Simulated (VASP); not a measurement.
Write the native input for VASP 6.6.1 that does the following.

```yaml
Task: relaxation of cell and atoms
Functional: PBE
Potentials_or_basis: VASP PAW PBE potentials, release 64 (Si, C)
Cutoff: 600 eV
k_mesh: 4 × 4 × 4
Occupations: gaussian, width 0.2 eV
Spin: no spin polarisation
Dipole_correction: no
Further_INCAR_settings: ALGO = Normal; EDIFF = 1e-06; IBRION = 2; EDIFFG = -0.08; NSW = 36; ISIF = 3
```

The structure of Si4C3 lies in POSCAR:

```
Si4C3
1.0
    4.7741485800      0.0000000000      0.0000000000
    0.0000000000      4.7741485800      0.0000000000
    0.0000000000      0.0000000000      4.7741485800
Si C
4 3
Direct
    0.2842946100      0.7157053900      0.2842946100
    0.7157053900      0.2842946100      0.2842946100
    0.2842946100      0.2842946100      0.7157053900
    0.7157053900      0.7157053900      0.7157053900
    0.0000000000      0.0000000000      0.5000000000
    0.5000000000      0.0000000000      0.0000000000
    0.0000000000      0.5000000000      0.0000000000
```

The cell was generated, and may not be a known phase.

These files were run (other wordings do the same):

INCAR

```
PREC = Accurate
ENCUT = 600
EDIFF = 1E-6
ISMEAR = 0
SIGMA = 0.2
LREAL = False
LASPH = True
NELM = 100
ALGO = Normal
ISIF = 3
LWAVE = False
LCHARG = False
GGA = PE
IBRION = 2
NSW = 36
EDIFFG = -0.08
```

KPOINTS

```
Automatic mesh
0
Gamma
  4 4 4
```

Potentials or basis: VASP PAW PBE potentials, release 64 (Si, C).

Command:

```console
$ cat potpaw_PBE.64/Si/POTCAR potpaw_PBE.64/C/POTCAR > POTCAR
$ mpirun -np 1 vasp_std > vasp.out
```

It gave:

| Item | Value |
| --- | --- |
| Relaxed volume | 11.83 Å³/atom |
| Relaxed cell | a = 4.359 Å, b = 4.359 Å, c = 4.359 Å, α = 90.00°, β = 90.00°, γ = 90.00° |
| Space group after relaxing (to 0.1 Å) | P-43m (No. 215) |
| Energy gained by relaxing | 817.0 meV/atom |
| Ionic steps | 8 |
| Pressure after relaxing | 0.0 GPa |
| Largest force after relaxing | 0.029 eV/Å |
| Band gap on the k mesh | zero (bands 14 and 15 overlap by 2.48 eV) |

Caveat: the volume moved by over 15 % at a fixed basis, so the end points are rough.

Wall time 2.2 min on 1 thread of Intel(R) Xeon(R) Platinum 8259CL CPU @ 2.50GHz (Skylake/Cascade Lake), on a shared host, peak memory 0.24 GiB.
